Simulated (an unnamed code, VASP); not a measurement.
## CuO in VASP and in the unnamed code

```
CELL_PARAMETERS angstrom
2.01322 -2.02115 0.00000
2.01322 2.02115 0.00000
0.00000 0.00000 5.04438
ATOMIC_POSITIONS crystal
Cu 0.00000 0.50000 0.00000
Cu 0.50000 0.00000 0.50000
O 0.50000 0.50000 0.25000
O 0.50000 0.50000 0.75000
```

Alike in both runs: functional LDA; k mesh 14 × 14 × 8; occupations gaussian, width 0.1 eV; no spin polarisation.

The unnamed code relaxed the structure, and its values are those at the end. VASP's run is a single point on that final structure, the one shown.

```csv
,VASP,unnamed code
version,VASP 6.6.1,unnamed code
potentials or method,"VASP PAW LDA potentials, release 64 (Cu, O)","scalar-relativistic, plane waves, PAW"
plane-wave cutoff (eV),520,420
valence electrons in the cell,34,50
```

|  | VASP | unnamed code | unnamed code less VASP |
| --- | --- | --- | --- |
| gap on the k mesh at the Fermi level (eV) | none | none | - |
| pressure (GPa) | 1.1 | 0.0 | -1.06 |

LDA's correlation is that of Perdew and Zunger in VASP and of Perdew and Wang (1992) in the unnamed code. A gap of «none» marks a metal or a gap that the smearing closes. VASP's potentials hold 34 valence electrons a cell and the unnamed code's 50, so a difference there can come from the potentials and not from the codes.

Run times:

- unnamed code: 215 s of wall time on 1 thread of an Intel Xeon at 2.7 GHz, started by `dft run input.yaml --threads 1 --pin off --max-ram 2560MiB --backend cpu --events-out ev --progress --plain --runs-dir out`.

Each time is that of a single run on a shared host, so it is rough. The unnamed code's time covers its whole relaxation, of 11 steps. The unnamed code was a development build.
